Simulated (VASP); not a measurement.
# SiGe2 (P6/mmm) in VASP: further runs, part 2 of 2

VASP 6.6.1.

## (5) Relaxation of cell and atoms, PBE

This run uses another cell than the first one, of 19.69 Å³/atom.

INCAR reads:

```
SYSTEM = SiGe2
ALGO     = Normal         ! electronic algorithm
EDIFF    = 1E-6           ! SCF threshold, eV
EDIFFG   = -0.04          ! ionic threshold
ENCUT    = 600            ! plane-wave cutoff, eV
GGA      = PE             ! functional
IBRION   = 2              ! ionic algorithm
ISIF     = 3              ! what is computed and relaxed
ISMEAR   = 0              ! smearing method
LASPH    = .True.         ! aspherical terms in the spheres
LCHARG   = .False.        ! write CHGCAR
LREAL    = .False.        ! projectors in reciprocal space
LWAVE    = .False.        ! write WAVECAR
NELM     = 80             ! most SCF steps
NSW      = 90             ! ionic steps
PREC     = Accurate       ! precision mode
SIGMA    = 0.1            ! smearing width, eV
```

KPOINTS reads:

```
k-points
0
Gamma
  6 6 4
  0 0 0
```

POSCAR reads:

```
SiGe2
1.0
    3.9439605600      0.0000000000      0.0000000000
   -1.9719802800      3.4155700400      0.0000000000
    0.0000000000      0.0000000000      4.3839514800
Si Ge
1 2
Direct
    0.0000000000      0.0000000000      0.0000000000
    0.3333333300      0.6666666700      0.5000000000
    0.6666666700      0.3333333300      0.5000000000
```

On the command line:

```
cat potpaw_PBE.64/Si/POTCAR potpaw_PBE.64/Ge_d/POTCAR > POTCAR
mpirun -np 1 vasp_std > vasp.out
```

It took 5.2 min on 1 thread of Intel Xeon 6975P-C (Granite Rapids), shared host; peak memory 0.2 GiB.

It converged, with:

- Free energy: -12.8850 eV
- Relaxed volume: 18.21 Å³/atom
- Relaxed cell: a = 4.660 Å, b = 4.660 Å, c = 2.904 Å, α = 90.00°, β = 90.00°, γ = 120.00°
- Space group after relaxing (to 0.1 Å): P6/mmm (No. 191)
- Pressure after relaxing: 0.1 GPa
- Band gap on the k mesh: zero (bands 16 and 17 overlap by 5.02 eV)

Stress tensor (GPa, compression positive):
```
0.03 0.00 0.00
0.00 0.03 0.00
0.00 0.00 0.25
```

Final structure:
```yaml
crystal:
  lattice:
    - [4.66046, 0.00000, 0.00000]
    - [-2.33023, 4.03607, 0.00000]
    - [0.00000, 0.00000, 2.90419]
  atoms:
    - { symbol: Si, position: [0.00000, 0.00000, 0.00000] }
    - { symbol: Ge, position: [0.33333, 0.66667, 0.50000] }
    - { symbol: Ge, position: [0.66667, 0.33333, 0.50000] }
```

Levels at points of the mesh, in eV from the Fermi level:
| k point | band 12 | band 13 | band 14 | band 15 | band 16 | band 17 | band 18 | band 19 | band 20 |
| --- | --- | --- | --- | --- | --- | --- | --- | --- | --- |
| (0.00, 0.00, 0.00) | -5.71 | -5.37 | -3.33 | -3.33 | -3.02 | -3.02 | 3.24 | 6.51 | 8.71 |
| (0.50, 0.00, 0.00) | -10.72 | -7.05 | -5.49 | 1.81 | 1.89 | 3.20 | 3.46 | 5.24 | 5.46 |
| (0.00, 0.00, 0.50) | -7.80 | -2.38 | -0.96 | -0.74 | -0.74 | -0.62 | -0.12 | 0.75 | 0.75 |
| (0.50, 0.00, 0.50) | -7.01 | -6.04 | -5.02 | -2.91 | -2.20 | -1.76 | -0.12 | 4.53 | 4.97 |

Caveat: a cell axis changed by over 15 % at a fixed basis, so the end point is rough.

## (6) Relaxation of cell and atoms, PBE

INCAR reads:

```
SYSTEM = SiGe2
PREC     = Accurate       ! precision mode
ENCUT    = 600            ! plane-wave cutoff, eV
EDIFF    = 1E-6           ! SCF threshold, eV
ISMEAR   = 0              ! smearing method
SIGMA    = 0.1            ! smearing width, eV
LREAL    = .False.        ! projectors in reciprocal space
LASPH    = .True.         ! aspherical terms in the spheres
NELM     = 60             ! most SCF steps
ALGO     = Normal         ! electronic algorithm
ISIF     = 3              ! what is computed and relaxed
LWAVE    = .False.        ! write WAVECAR
LCHARG   = .False.        ! write CHGCAR
GGA      = PE             ! functional
IBRION   = 2              ! ionic algorithm
NSW      = 90             ! ionic steps
EDIFFG   = -0.04          ! ionic threshold
```

KPOINTS reads:

```
Automatic mesh
0
Gamma
  6 6 6
  0 0 0
```

POSCAR reads:

```
SiGe2
1.0
    4.6638615844      0.0000000000      0.0000000000
   -2.3319307922      4.0390226118      0.0000000000
    0.0000000000      0.0000000000      2.9057959336
Si Ge
1 2
Direct
    0.0000000000      0.0000000000      0.0000000000
    0.3333333333      0.6666666667      0.5000000000
    0.6666666667      0.3333333333      0.5000000000
```

Potentials or basis: VASP PAW PBE potentials, release 64 (Si, Ge_d).

On the command line:

```
cat potpaw_PBE.64/Si/POTCAR potpaw_PBE.64/Ge_d/POTCAR > POTCAR
mpirun -np 1 vasp_std > vasp.out
```

Wall time 3.4 min (1 thread of Intel Xeon 6975P-C (Granite Rapids), shared host); peak memory 0.21 GiB.

The run converged. Its results:

| Quantity | Value |
| --- | --- |
| Free energy | -13.0971 eV |
| Relaxed volume | 18.13 Å³/atom |
| Relaxed cell | a = 4.785 Å, b = 4.785 Å, c = 2.743 Å, α = 90.00°, β = 90.00°, γ = 120.00° |
| Space group after relaxing (to 0.1 Å) | P6/mmm (No. 191) |
| Energy gained by relaxing | 51.2 meV/atom |
| Ionic steps | 10 |
| Pressure after relaxing | -0.1 GPa |
| Band gap on the k mesh | zero (bands 16 and 17 overlap by 5.06 eV) |

Stress tensor (GPa, compression positive):
```
-0.03  0.00  0.00
 0.00 -0.03  0.00
 0.00  0.00 -0.18
```

The path:
| step | energy change (eV) | largest force (eV/Å) | pressure (GPa) | volume (Å³) |
| --- | --- | --- | --- | --- |
| 1 | 0.0000 | 0.0000 | 0.75 | 54.74 |
| 2 | -0.1380 | 0.0000 | -1.13 | 55.34 |
| 3 | -0.1482 | 0.0000 | -1.21 | 55.47 |
| 4 | -0.1483 | 0.0000 | -1.35 | 55.49 |
| 5 | -0.1530 | 0.0000 | 0.08 | 54.22 |
| 6 | -0.1532 | 0.0000 | 0.02 | 54.42 |
| 7 | -0.1531 | 0.0000 | -0.19 | 54.54 |
| 8 | -0.1531 | 0.0000 | -0.13 | 54.51 |
| 9 | -0.1535 | 0.0000 | -0.17 | 54.37 |
| 10 | -0.1535 | 0.0000 | -0.08 | 54.39 |

Final structure:
```
CELL_PARAMETERS angstrom
4.78496 0.00000 0.00000
-2.39248 4.14390 0.00000
0.00000 0.00000 2.74309
ATOMIC_POSITIONS crystal
Si 0.00000 0.00000 0.00000
Ge 0.33333 0.66667 0.50000
Ge 0.66667 0.33333 0.50000
```

Levels at points of the mesh, in eV from the Fermi level:
| k point | band 12 | band 13 | band 14 | band 15 | band 16 | band 17 | band 18 | band 19 | band 20 |
| --- | --- | --- | --- | --- | --- | --- | --- | --- | --- |
| (0.00, 0.00, 0.00) | -6.60 | -6.18 | -3.66 | -3.66 | -3.47 | -3.47 | 5.07 | 8.04 | 8.62 |
| (0.50, 0.00, 0.00) | -10.99 | -7.71 | -5.75 | 0.91 | 1.02 | 2.59 | 2.67 | 4.49 | 6.83 |
| (0.00, 0.00, 0.50) | -7.54 | -2.39 | -1.56 | -1.04 | -0.93 | -0.43 | -0.43 | 0.83 | 0.83 |
| (0.50, 0.00, 0.50) | -6.63 | -5.76 | -5.09 | -3.12 | -2.21 | -1.84 | 0.01 | 4.14 | 4.41 |

Caveat: the k points lie up to 0.38 Å⁻¹ apart in the final cell, too coarse for converged energies and pressures of a metal.

## (7) Summary

```csv
task,cell,k mesh,cutoff (eV),gap on the mesh (eV),pressure (GPa),relaxed volume (Å³/atom)
single point,"a = 4.664, b = 4.664, c = 2.906 Å, angles 90.0, 90.0, 120.0°, 3 atoms",6 × 6 × 4,520,none,0.0,-
single point,"a = 3.944, b = 3.944, c = 4.384 Å, angles 90.0, 90.0, 120.0°, 3 atoms",6 × 6 × 4,520,none,10.0,-
single point,"a = 4.777, b = 4.777, c = 2.735 Å, angles 90.0, 90.0, 120.0°, 3 atoms",6 × 6 × 6,520,none,0.1,-
relaxation of cell and atoms,"relaxed from a = 3.944, b = 3.944, c = 4.384 Å, angles 90.0, 90.0, 120.0°, 3 atoms",6 × 6 × 4,600,none,0.1,18.21
relaxation of cell and atoms,"relaxed from a = 4.664, b = 4.664, c = 2.906 Å, angles 90.0, 90.0, 120.0°, 3 atoms",6 × 6 × 6,600,none,-0.1,18.13
```

Alike in all rows: level PBE; potentials or basis VASP PAW PBE potentials, release 64 (Si, Ge_d); no spin polarisation; smearing gaussian 0.1 eV.

Caveats: some runs use coarse meshes; the stress differs along the axes, from -3 to 16 GPa (at least some runs); a cell axis changed by over 15 % at a fixed basis, so the end point is rough (at least some runs).

Total energies depend on the potentials used, so only differences within one code and one set of settings carry meaning.
